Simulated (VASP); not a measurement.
PaMnSi: relaxation of shape and atoms at fixed volume with LDA

PaMnSi:

```xyz
3
Lattice="4.1354 0.0000 0.0000 -2.0677 3.5814 0.0000 0.0000 0.0000 3.7591" Properties=species:S:1:pos:R:3 pbc="T T T"
Pa    0.0000    0.0000    0.0000
Mn    2.0677    1.1938    1.8796
Si    0.0000    2.3876    1.8796
```

```yaml
Program: VASP 6.6.1
Task: relaxation of shape and atoms at fixed volume
Functional: LDA
Potentials_or_basis: VASP PAW LDA potentials, release 64 (Pa, Mn_pv, Si)
Cutoff: 600 eV
k_mesh: 6 × 6 × 4
Occupations: gaussian, width 0.05 eV
Spin: collinear spin, ferromagnetic start
Starting_moments: "[0.05, 1.96, 0.0] μB"
Dipole_correction: no
Further_INCAR_settings: ALGO = Normal; EDIFF = 1e-06; IBRION = 2; EDIFFG = -0.04; NSW = 60; ISIF = 4
```

- Energy gained by relaxing: 1.7 meV/atom
- Ionic steps: 3
- Pressure after relaxing: -11.7 GPa
- Net moment: 1.77 μB per cell
- Site moments: Pa +0.04; Mn +1.61; Si -0.00 μB
- Valence electrons inside the program's atomic spheres: Pa 10.64; Mn 11.86; Si 1.71

Stress tensor (GPa, compression positive):
```
-11.68   0.00   0.00
  0.00 -11.68   0.00
  0.00   0.00 -11.81
```

Step by step:
```csv
step,energy change (eV),largest force (eV/Å),pressure (GPa),volume (Å³)
1,0.0000,0.0000,-11.19,55.67
2,-0.0022,0.0000,-11.30,55.67
3,-0.0052,0.0000,-11.72,55.67
```

Final structure:
```
CELL_PARAMETERS angstrom
4.17397 0.00000 0.00000
-2.08698 3.61476 0.00000
0.00000 0.00000 3.68997
ATOMIC_POSITIONS crystal
Pa 0.00000 0.00000 0.00000
Mn 0.66667 0.33333 0.50000
Si 0.33333 0.66667 0.50000
```

Levels at points of the mesh, in eV from the Fermi level:
Spin up:
```csv
k point,band 14,band 15,band 16,band 17,band 18,band 19
"(0.00, 0.00, 0.00)",-0.65,-0.21,-0.21,0.10,1.29,1.30
"(0.50, 0.00, 0.00)",-1.50,-0.46,0.49,0.61,0.97,1.03
"(0.00, 0.00, 0.50)",-0.66,0.05,0.05,0.26,1.18,1.47
"(0.50, 0.00, 0.50)",-0.94,-0.40,-0.36,0.25,0.90,1.05
```
Spin down:
```
           k point  band 10  band 11  band 12  band 13  band 14  band 15  band 16  band 17  band 18  band 19
(0.00, 0.00, 0.00)    -2.67    -2.46    -0.46    -0.46    -0.45     0.15     0.16     0.16     1.45     1.63
(0.50, 0.00, 0.00)    -2.07    -1.45    -1.44    -0.69    -0.51    -0.05     0.96     0.99     1.08     1.21
(0.00, 0.00, 0.50)    -2.95    -2.95    -1.24    -1.24     0.16     0.21     0.21     0.35     1.46     1.49
(0.50, 0.00, 0.50)    -2.78    -2.42    -0.40    -0.24    -0.05     0.30     0.56     0.73     1.03     1.20
```

Run time: 3 min on 1 thread of AMD EPYC 9R45 96-Core Processor (Zen 5), with other jobs on the host, peak memory 0.2 GiB.

Caveat: the k points lie up to 0.43 Å⁻¹ apart in the final cell; spin-orbit coupling is left out, which moves the levels of the heavy elements.
